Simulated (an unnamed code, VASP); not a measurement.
**Two plane-wave programs on CaHf3O2**

Contents of INCAR:

```
ALGO = Normal ; EDIFF = 1E-6
EDIFFG = -0.04 ; ENCUT = 600
GGA = PE ; IBRION = 2
ISIF = 3 ; ISMEAR = 0
LASPH = True ; LCHARG = False
LREAL = False ; LWAVE = False
NELM = 80 ; NSW = 90
PREC = Accurate ; SIGMA = 0.1
```

The input KPOINTS:

```
k-points
0
Gamma
  6 6 6
```

The input POSCAR:

```
CaHf3O2
1.0
    5.6053051500      0.0000000000      0.0000000000
   -2.8026525700      4.8543366500      0.0000000000
    0.0000000000      0.0000000000      3.3450127700
Ca Hf O
1 3 2
Direct
    0.0000000000      0.0000000000      0.0000000000
    0.5000000000      0.0000000000      0.5000000000
    0.5000000000      0.5000000000      0.5000000000
    0.0000000000      0.5000000000      0.5000000000
    0.3333333300      0.6666666700      0.0000000000
    0.6666666700      0.3333333300      0.0000000000
```

Input for the unnamed code:

```yaml
crystal:
  lattice:
    - [5.60530515, 0.0, 0.0]
    - [-2.80265257, 4.85433665, 0.0]
    - [0.0, 0.0, 3.34501277]
  atoms:
    - { symbol: Ca, position: [0.0, 0.0, 0.0] }
    - { symbol: Hf, position: [0.5, 0.0, 0.5] }
    - { symbol: Hf, position: [0.5, 0.5, 0.5] }
    - { symbol: Hf, position: [0.0, 0.5, 0.5] }
    - { symbol: O, position: [0.33333333, 0.66666667, 0.0] }
    - { symbol: O, position: [0.66666667, 0.33333333, 0.0] }
basis:
  ecutwfc: 420
kpoints:
  mp_grid: { grid: [6, 6, 6] }
hamiltonian:
  xc: pbe
scf:
  occupations: { method: gaussian, width: 0.1 }
  lower_state_search: "off"
output:
  forces: true
  stress: true
  eigenvalues: true
relax:
  adjacent_minimum: "off"
  f_tol: 0.04
  max_steps: 70
  cell: { stress_tol: 0.4 }
```

Change from the starting cell: species swapped into the GdCo3B2 type (P6/mmm, No. 191).

Alike in both runs: task relaxation of cell and atoms; functional PBE; k mesh 6 × 6 × 6; occupations gaussian, width 0.1 eV; no spin polarisation.

|  | VASP | unnamed code |
| --- | --- | --- |
| version | VASP 6.6.1 | unnamed code |
| potentials or method | VASP PAW PBE potentials, release 64 (Ca_sv, Hf_pv, O) | scalar-relativistic, plane waves, PAW |
| plane-wave cutoff (eV) | 600 | 420 |
| valence electrons in the cell | 52 | 100 |

|  | VASP | unnamed code | unnamed code less VASP |
| --- | --- | --- | --- |
| gap on the k mesh at the Fermi level, each at its own relaxed structure (eV) | none | none | - |
| relaxed volume (Å³/atom) | 16.71 | 16.88 | +0.171 |
| relaxed length of the cell vector where the two differ most in proportion (Å) | 2.882 | 2.894 | +0.0122 |

A gap of «none» marks a metal or a gap that the smearing closes. VASP's potentials hold 52 valence electrons a cell and the unnamed code's 100, so a difference there can come from the potentials and not from the codes.

Spin-orbit coupling is off throughout.

Time and hardware:

- unnamed code: 266 s of wall time on 1 thread of an Intel Xeon at 2.5 GHz (Skylake/Cascade Lake), started by `dft run input.yaml --threads 1 --pin off --max-ram 2560MiB --backend cpu --events-out ev --progress --plain --runs-dir out`.

Each time is that of a single run on a shared host, so it is rough. The unnamed code's time covers its whole relaxation, of 11 steps. The unnamed code was a development build.
